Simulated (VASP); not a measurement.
Wanted: the native input for a VASP 6.6.1 run.

```
Task                   : relaxation of the atoms
Functional             : PBE
Potentials or basis    : VASP PAW PBE potentials, release 64 (K_sv, F)
Cutoff                 : 520 eV
k mesh                 : 2 × 2 × 2, shifted
Occupations            : gaussian, width 0.01 eV
Spin                   : no spin polarisation
Dipole correction      : no
Further INCAR settings : LREAL = Auto; ALGO = Normal; EDIFF = 1e-06; IBRION = 2; EDIFFG = -0.025; NSW = 65
```

The structure of K17F15 (a cell with a defect) lies in POSCAR:

```
K17F15
1.0
    5.4206645416     -5.4206645416     -5.4206645416
   -5.4206645416     -5.4206645416      5.4206645416
   -5.4206645416      5.4206645416     -5.4206645416
K F
17 15
Direct
    0.2500000000      0.7500000000      0.0000000000
    0.2500000000      1.0000000000      0.7500000000
    0.2500000000      0.2500000000      0.5000000000
    0.0000000000      0.7500000000      0.2500000000
    0.2500000000      0.5000000000      0.2500000000
    1.0000000000      1.0000000000      1.0000000000
    0.0000000000      0.2500000000      0.7500000000
    0.7500000000      0.7500000000      0.5000000000
    0.0000000000      0.5000000000      0.5000000000
    0.7500000000      1.0000000000      0.2500000000
    0.7500000000      0.2500000000      0.0000000000
    0.5000000000      0.7500000000      0.7500000000
    0.7500000000      0.5000000000      0.7500000000
    0.5000000000      1.0000000000      0.5000000000
    0.5000000000      0.2500000000      0.2500000000
    0.5000000000      0.5000000000      0.0000000000
    0.2500000000      0.5000000000      0.7500000000
    0.2500000000      0.7500000000      0.5000000000
    0.2500000000      0.0000000000      0.2500000000
    0.0000000000      0.5000000000      0.0000000000
    0.2500000000      0.2500000000      0.0000000000
    0.0000000000      0.7500000000      0.7500000000
    0.0000000000      0.0000000000      0.5000000000
    0.7500000000      0.5000000000      0.2500000000
    0.0000000000      0.2500000000      0.2500000000
    0.7500000000      0.7500000000      0.0000000000
    0.7500000000      0.0000000000      0.7500000000
    0.5000000000      0.5000000000      0.5000000000
    0.7500000000      0.2500000000      0.5000000000
    0.5000000000      0.7500000000      0.2500000000
    0.5000000000      0.0000000000      0.0000000000
    0.5000000000      0.2500000000      0.7500000000
```

The input as run:

INCAR

```
ALGO     = Normal         # electronic algorithm
EDIFF    = 1E-6           # SCF threshold, eV
EDIFFG   = -0.025         # ionic threshold
ENCUT    = 520            # plane-wave cutoff, eV
GGA      = PE             # functional
IBRION   = 2              # ionic algorithm
ISIF     = 2              # what is computed and relaxed
ISMEAR   = 0              # smearing method
KPAR     = 2            
LASPH    = True           # aspherical terms in the spheres
LCHARG   = False          # write CHGCAR
LREAL    = Auto         
LWAVE    = False          # write WAVECAR
NELM     = 100            # most SCF steps
NSW      = 65             # ionic steps
PREC     = Accurate       # precision mode
SIGMA    = 0.01           # smearing width, eV
```

KPOINTS

```
Automatic mesh
0
Gamma
  2 2 2
  0.5 0.5 0.5
```

Potentials or basis: VASP PAW PBE potentials, release 64 (K_sv, F).

Command:

```bash
$ cat potpaw_PBE.64/K_sv/POTCAR potpaw_PBE.64/F/POTCAR > POTCAR
$ mpirun -np 4 vasp_std > vasp.out
```

Results of the run:

| Item | Value |
| --- | --- |
| Energy gained by relaxing | 77.8 meV/atom |
| Ionic steps | 11 |
| Pressure after relaxing | 3.5 GPa |
| Largest force after relaxing | 0.018 eV/Å |
| Band gap on the k mesh | 1.18 eV |

Wall time 15 min on 4 MPI ranks on Intel(R) Xeon(R) Platinum 8375C CPU @ 2.90GHz (Ice Lake), with other jobs on the host, peak memory 0.52 GiB a rank.
